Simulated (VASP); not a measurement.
A run of VASP 6.6.1 is set up as follows.

The input INCAR:

```
SYSTEM = SiN
  PREC = Accurate
  ENCUT = 520
  EDIFF = 1E-6
  ISMEAR = 0
  SIGMA = 0.1
  LREAL = .FALSE.
  LASPH = .TRUE.
  NELM = 60
  ALGO = Normal
  ISIF = 2
  LWAVE = .FALSE.
  LCHARG = .TRUE.
  GGA = PE
  LELF = .TRUE.
  LVHAR = .TRUE.
  NBANDS = 28
```

KPOINTS

```
Automatic mesh
0
G
  4 4 6
  0 0 0
```

The input POSCAR:

```
SiN
1.0
    5.5685749900      0.0000000000      0.0000000000
    0.0000000000      4.1687491600      0.0000000000
    0.0000000000      0.0000000000      2.7137449400
Si N
4 4
Direct
    0.2500000000      0.3832403400      0.2500000000
    0.2500000000      0.6167596600      0.7500000000
    0.7500000000      0.6167596600      0.7500000000
    0.7500000000      0.3832403400      0.2500000000
    0.0000000000      0.1697209300      0.1690973500
    0.5000000000      0.8302790700      0.6690973500
    0.5000000000      0.1697209300      0.3309026500
    0.0000000000      0.8302790700      0.8309026500
```

Potentials or basis: VASP PAW PBE potentials, release 64 (Si, N).

Launch:

```console
$ cat potpaw_PBE.64/Si/POTCAR potpaw_PBE.64/N/POTCAR > POTCAR
$ mpirun -np 1 vasp_std > vasp.out
```

Task: Estimate the largest force.

Result: 27.596 eV/Å.

Task: Estimate the band gap on the k mesh.

Result: Zero (bands 18 and 19 overlap by 0.97 eV).

Stress tensor (GPa, compression positive):
```
 73.74   0.00   0.00
  0.00 187.36   0.00
  0.00   0.00 316.47
```

Caveat: the k points lie up to 0.39 Å⁻¹ apart, too coarse for converged energies and pressures of a metal; forces of over 1 eV/Å act on the atoms, so gaps and moduli don't describe the material at rest.

Run time: the PBE single point behind this (8 atoms in its input) took 34 s of wall time on one MPI rank of AMD EPYC 7R13 (Zen 3). The host was shared with other jobs, which can slow a run.
